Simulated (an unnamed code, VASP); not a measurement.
## One calculation of CsLiCr2Te2S3, two programs

Contents of INCAR:

```
SYSTEM = CsLiCr2Te2S3
  PREC = Accurate
  ENCUT = 520
  EDIFF = 1E-8
  ISMEAR = -1
  SIGMA = 0.05
  LREAL = .FALSE.
  LASPH = .TRUE.
  NELM = 150
  ALGO = Normal
  ISIF = 2
  LWAVE = .FALSE.
  LCHARG = .FALSE.
  ISPIN = 2
  MAGMOM = 0 0 3 3 0 0 0 0 0
  LORBIT = 11
  LMAXMIX = 4
  GGA = PE
  LEFG = .TRUE.
  NBANDS = 47
  KPAR = 2
```

File KPOINTS:

```
Automatic mesh
0
G
  4 7 3
  0 0 0
```

Contents of POSCAR:

```
CsLiCr2Te2S3
1.0
    7.0568400000      0.0000000000      0.0078800000
    0.0000000000      3.9806000000      0.0000000000
   -2.6830200000      0.0000000000      8.6786900000
Cs Li Cr Te S
1 1 2 2 3
Direct
    0.0773900000      0.0000000000      0.3770600000
    0.8642400000      0.5000000000      0.7888300000
    0.1264600000      0.0000000000      0.9461600000
    0.5929000000      0.5000000000      0.9716500000
    0.5083800000      0.0000000000      0.1527000000
    0.5561200000      0.0000000000      0.7489300000
    0.8742600000      0.0000000000      0.6850200000
    0.2517600000      0.5000000000      0.8440200000
    0.9629400000      0.5000000000      0.0535700000
```

input.yaml

```yaml
crystal:
  lattice:
    - [7.05684, 0.0, 0.00788]
    - [0.0, 3.9806, 0.0]
    - [-2.68302, 0.0, 8.67869]
  atoms:
    - { symbol: Cs, position: [0.07739, 0.0, 0.37706] }
    - { symbol: Li, position: [0.86424, 0.5, 0.78883] }
    - { symbol: Cr, position: [0.12646, 0.0, 0.94616], spin: 3.0 }
    - { symbol: Cr, position: [0.5929, 0.5, 0.97165], spin: 3.0 }
    - { symbol: Te, position: [0.50838, 0.0, 0.1527] }
    - { symbol: Te, position: [0.55612, 0.0, 0.74893] }
    - { symbol: S, position: [0.87426, 0.0, 0.68502] }
    - { symbol: S, position: [0.25176, 0.5, 0.84402] }
    - { symbol: S, position: [0.96294, 0.5, 0.05357] }
hamiltonian:
  xc: pbe
  pseudopotentials: { kind: paw, frozen_core: stored }
magnetization:
  spin_polarized: true
kpoints:
  mp_grid: { grid: [4, 7, 3] }
scf:
  occupations: { method: fermi_dirac, width: 0.05 }
output:
  forces: true
  stress: true
  eigenvalues: true
  efg: {}
```

Alike in both runs: task electric field gradients; functional PBE; k mesh 4 × 7 × 3; occupations fermi-dirac, width 0.05 eV; collinear spin.

|  | VASP | unnamed code |
| --- | --- | --- |
| version | VASP 6.6.1 | unnamed code |
| potentials or method | VASP PAW PBE potentials, release 64 (Cs_sv, Li_sv, Cr_pv, Te, S) | unnamed-code PAW |
| plane-wave cutoff (eV) | 520 | 420 |
| valence electrons in the cell | 66 | 90 |

```tsv
	VASP	unnamed code	unnamed code less VASP
gap on the k mesh at the Fermi level (eV)	0.46	0.48	+0.013
least direct gap on the mesh (eV)	0.75	0.77	+0.014
rms of the force components (eV/Å)	0.006	0.003	-0.0031
net moment per atom (μB)	0.67	0.67	0.000
size of the moment on the site where the two differ most (μB)	2.95	2.69	-0.261
size of Vzz on the site where it differs most (V/Å²)	765.2	760.1	-5.15
```

Site moments also hang on the region over which each program counts them. Atom by atom the forces differ by 0.006 eV/Å (rms over components). VASP's potentials hold 66 valence electrons a cell and the unnamed code's 90, so a difference there can come from the potentials and not from the codes.

Spin-orbit coupling is off throughout. Noted on VASP's run: the cutoff is under 1.25 times that of the potentials, so the pressure is a little rough. Noted on the unnamed code's run: odd divisions of the mesh miss points on the zone boundary, where band edges often lie, so the gap on the mesh can be too wide.

Time and hardware:

|  | VASP | unnamed code |
| --- | --- | --- |
| wall time | not given | 34 s |
| run on | 2 cores (one MPI rank each) | 8 threads |
| processor | Intel Xeon Platinum 8259CL (Skylake/Cascade Lake) | Arm Neoverse V1 |
| launch command | `mpirun -np 2 vasp_std > vasp.out` | `dft run input.yaml --threads 8 --pin off --max-ram 20480MiB --backend cpu --events-out ev --progress --plain --runs-dir out` |

Each time is that of a single run on a host shared with other jobs, which can slow it. A time includes anything else that the run computed. The unnamed code was a development build. These times show the scale of the cost.
